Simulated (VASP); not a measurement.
# Ni (Fd-3m) in VASP: a series of runs, part 2 of 2

VASP 6.6.1.

## Step 5: Relaxation of cell and atoms, LDA

This run uses another cell than the first one, of 14.77 Å³/atom, 0.944 times its volume.

Contents of INCAR:

```
SYSTEM = Ni
  PREC = Accurate
  ENCUT = 600
  EDIFF = 1E-6
  ISMEAR = -1
  SIGMA = 0.1
  LREAL = .False.
  LASPH = .True.
  NELM = 80
  ALGO = Normal
  ISIF = 3
  LWAVE = .False.
  LCHARG = .False.
  GGA = CA
  IBRION = 2
  NSW = 80
  EDIFFG = -0.01
```

Contents of KPOINTS:

```
regular mesh
0
Gamma
  11 11 11
  0 0 0
```

Contents of POSCAR:

```
Ni
1.0
    0.0000000000      2.4534603088      2.4534603088
    2.4534603088      0.0000000000      2.4534603088
    2.4534603088      2.4534603088      0.0000000000
Ni
2
Direct
    0.1250000000      0.1250000000      0.1250000000
    0.8750000000      0.8750000000      0.8750000000
```

Command:

```console
cat potpaw_LDA.64/Ni/POTCAR > POTCAR
mpirun -np 1 vasp_std > vasp.out
```

Run time: 23 s. Hardware: 1 thread of Intel Xeon 6975P-C (Granite Rapids), shared host; peak memory 0.15 GiB.

It converged, with:

| Property | Result |
| --- | --- |
| Free energy | -10.3826 eV |
| Relaxed volume | 15.00 Å³/atom |
| Relaxed cell | a = 3.488 Å, b = 3.488 Å, c = 3.488 Å, α = 60.00°, β = 60.00°, γ = 60.00° |
| Space group after relaxing (to 0.05 Å) | Fd-3m (No. 227) |
| Energy gained by relaxing | 1.4 meV/atom |
| Ionic steps | 3 |
| Pressure after relaxing | 0.0 GPa |
| Band gap on the k mesh | zero (band 10 reaches 5.29 eV, above the bottom of band 11 at 4.96 eV) |

The path:
```tsv
step	energy change (eV)	largest force (eV/Å)	pressure (GPa)	volume (Å³)
1	0.0000	0.0000	1.94	29.54
2	-0.0018	0.0000	-1.13	30.31
3	-0.0028	0.0000	-0.02	30.01
```

Final structure:
```yaml
crystal:
  lattice:
    - [0.00000, 2.46648, 2.46648]
    - [2.46648, 0.00000, 2.46648]
    - [2.46648, 2.46648, 0.00000]
  atoms:
    - { symbol: Ni, position: [0.12500, 0.12500, 0.12500] }
    - { symbol: Ni, position: [0.87500, 0.87500, 0.87500] }
```

Levels at points of the mesh, in eV from the Fermi level:
```tsv
k point	band 6	band 7	band 8	band 9	band 10	band 11	band 12	band 13	band 14
(0.00, 0.00, 0.00)	-2.88	-1.24	-1.24	-1.24	-0.08	-0.08	12.78	12.78	12.78
```

Caveat: the run has no spin polarisation.

## Step 6: Single point, LDA

This run uses another cell than the first one, of 15.04 Å³/atom, 0.962 times its volume.

Contents of INCAR:

```
  PREC = Accurate
  ENCUT = 520
  EDIFF = 1E-6
  ISMEAR = -1
  SIGMA = 0.1
  LREAL = F
  LASPH = T
  NELM = 80
  ALGO = Normal
  ISIF = 2
  LWAVE = F
  LCHARG = F
  GGA = CA
  NBANDS = 17
```

Contents of KPOINTS:

```
Automatic mesh
0
Gamma
  18 18 18
```

Contents of POSCAR:

```
Ni
1.0
    0.0000000000      2.4681546017      2.4681546017
    2.4681546017      0.0000000000      2.4681546017
    2.4681546017      2.4681546017      0.0000000000
Ni
2
Direct
    0.1250000000      0.1250000000      0.1250000000
    0.8750000000      0.8750000000      0.8750000000
```

Potentials or basis: VASP PAW LDA potentials, release 64 (Ni).

Command:

```console
cat potpaw_LDA.64/Ni/POTCAR > POTCAR
mpirun -np 1 vasp_std > vasp.out
```

OUTCAR:

```text
PREC = Accurate
   ENCUT = 520
   EDIFF = 1E-6
   ISMEAR = -1
   LREAL = F
   LASPH = T
   NELM = 80
   ISIF = 2
   GGA = CA

 ion  position               nearest neighbor table
   1  0.125  0.125  0.125-   2 2.14   2 2.14   2 2.14   2 2.14
   2  0.875  0.875  0.875-   1 2.14   1 2.14   1 2.14   1 2.14

  LATTYP: Found a face centered cubic cell.
 ALAT       =     4.9363092034

  Lattice vectors:

 A1 = (   0.0000000000,   2.4681546017,   2.4681546017)
 A2 = (   2.4681546017,   0.0000000000,   2.4681546017)
 A3 = (   2.4681546017,   2.4681546017,   0.0000000000)

Analysis of symmetry for initial positions (statically):
=====================================================================
 Subroutine PRICEL returns:
 Original cell was already a primitive cell.

 Routine SETGRP: Setting up the symmetry group for a
 face centered cubic supercell.

 Subroutine GETGRP returns: Found 48 space group operations
[... 155 lines left out ...]
   NGX = 13   NGY = 13   NGZ = 13

 number of electron      20.0000020 magnetization

 Free energy of the ion-electron system (eV)
  ---------------------------------------------------
  ext. energy  EPLUGINS =         0.00000000
  ---------------------------------------------------
  free energy    TOTEN  =       -10.38401273 eV

  energy without entropy =      -10.18346912  energy(sigma->0) =      -10.28374092

 E-fermi :   5.1704     XC(G=0): -11.5006

 val. band max:        5.1689273974   @ k =  -0.2778   0.3889   0.1111
 cond. band min:       5.1705104303   @ k =   0.2778   0.1111   0.0556
 fundamental gap:      0.0015830330
 Fermi energy:         5.1703602335

 k-point     1 :       0.0000    0.0000    0.0000
  band No.  band energies     occupation
      1      -1.6980      2.00000
      2       2.2214      2.00000
      3       2.2214      2.00000
      4       2.3024      2.00000
      5       2.3024      2.00000
      6       2.3024      2.00000
[... 457 lines left out ...]
      4       2.3652      2.00000
      5       2.5682      2.00000
      6       2.7065      2.00000
[... 9 lines left out ...]
     16      19.4124      0.00000
     17      20.2954      0.00000

 [... further k-points ...]
[... 5 lines left out ...]
  --------------------------------------------------------------------------------------
  -------------------------------------------------------------------------------------
  Total       -0.0412535     -0.0412535     -0.0412535      0.0000000      0.0000000      0.0000000
  in kB       -2.1979803     -2.1979803     -2.1979803      0.0000000      0.0000000      0.0000000
  external PRESSURE =      -2.1979803 kB  Pullay stress =       0.0000000 kB

 VOLUME and BASIS-vectors are now :
 -----------------------------------------------------------------------------
  energy-cutoff  :      520.00
  volume of cell :       30.07
      direct lattice vectors                 reciprocal lattice vectors
     0.000000000  2.468154602  2.468154602    -0.202580503  0.202580503  0.202580503
     2.468154602  0.000000000  2.468154602     0.202580503 -0.202580503  0.202580503
     2.468154602  2.468154602  0.000000000     0.202580503  0.202580503 -0.202580503

 POSITION                                       TOTAL-FORCE (eV/Angst)
 -----------------------------------------------------------------------------------
      0.61704      0.61704      0.61704        -0.000000     -0.000000     -0.000000
      4.31927      4.31927      4.31927         0.000000      0.000000      0.000000
 -----------------------------------------------------------------------------------
    total drift:                                0.000000      0.000000     -0.000000

  FREE ENERGIE OF THE ION-ELECTRON SYSTEM (eV)
  ---------------------------------------------------
  free  energy   TOTEN  =       -10.3840127267 eV

  energy  without entropy=      -10.1834691182  energy(sigma->0) =      -10.28374092
```

OSZICAR:

```text
N       E                     dE             d eps       ncg     rms          rms(c)
DAV:   1     0.925755032502E+02    0.92576E+02   -0.95293E+03  6710   0.157E+03
DAV:   2    -0.859644723277E+01   -0.10117E+03   -0.94496E+02  6658   0.247E+02
DAV:   3    -0.119436046695E+02   -0.33472E+01   -0.32766E+01  7456   0.609E+01
DAV:   4    -0.119833160896E+02   -0.39711E-01   -0.39696E-01  8336   0.586E+00
DAV:   5    -0.119842117494E+02   -0.89566E-03   -0.89562E-03  7657   0.798E-01    0.122E+01
DAV:   6    -0.116454697431E+02    0.33874E+00   -0.15783E+01  7543   0.720E+01    0.113E+01
DAV:   7    -0.104157458998E+02    0.12297E+01   -0.57246E+00  7629   0.357E+01    0.221E+00
DAV:   8    -0.103890554912E+02    0.26690E-01   -0.33026E-02  8220   0.161E+00    0.755E-01
DAV:   9    -0.103839866334E+02    0.50689E-02   -0.49013E-03 10002   0.926E-01    0.123E-01
DAV:  10    -0.103840098151E+02   -0.23182E-04   -0.22836E-04  7209   0.181E-01    0.325E-02
DAV:  11    -0.103840128818E+02   -0.30667E-05   -0.38315E-06  8438   0.212E-02    0.440E-03
DAV:  12    -0.103840127267E+02    0.15507E-06   -0.53833E-07  3735   0.115E-02
   1 F= -.10384013E+02 E0= -.10283741E+02  d E =-.200544E+00
```

Wall time 41 s (1 thread of Intel Xeon 6975P-C (Granite Rapids), shared host); peak memory 0.2 GiB.

What came out:

```yaml
Free_energy: -10.3840 eV
Pressure: -0.2 GPa
Band_gap_on_the_k_mesh: zero (band 10 reaches 5.26 eV, above the bottom of band 11 at 4.92 eV)
```

Caveat: the run has no spin polarisation. Spin polarisation is off, so any magnetic state and its effect on volume and gap are missing.

## Step 7: Summary

| task | cell | k mesh | cutoff (eV) | gap on the mesh (eV) | pressure (GPa) |
| --- | --- | --- | --- | --- | --- |
| single point | a = 3.536 Å, angles 60.0°, 2 atoms | 12 × 12 × 12 | 520 | none | -4.4 |
| single point | a = 3.581 Å, angles 60.0°, 2 atoms | 12 × 12 × 12 | 520 | none | -7.7 |
| single point | a = 3.625 Å, angles 60.0°, 2 atoms | 12 × 12 × 12 | 520 | none | -10.4 |
| relaxation of cell and atoms | relaxed from a = 3.470 Å, angles 60.0°, 2 atoms | 11 × 11 × 11 | 600 | none | 0.0 |
| single point | a = 3.490 Å, angles 60.0°, 2 atoms | 18 × 18 × 18 | 520 | none | -0.2 |

Alike in all rows: level LDA; potentials or basis VASP PAW LDA potentials, release 64 (Ni); no spin polarisation; smearing fermi-dirac 0.1 eV.

Caveats: the run has no spin polarisation.

Total energies depend on the potentials used, so only differences within one code and one set of settings carry meaning.
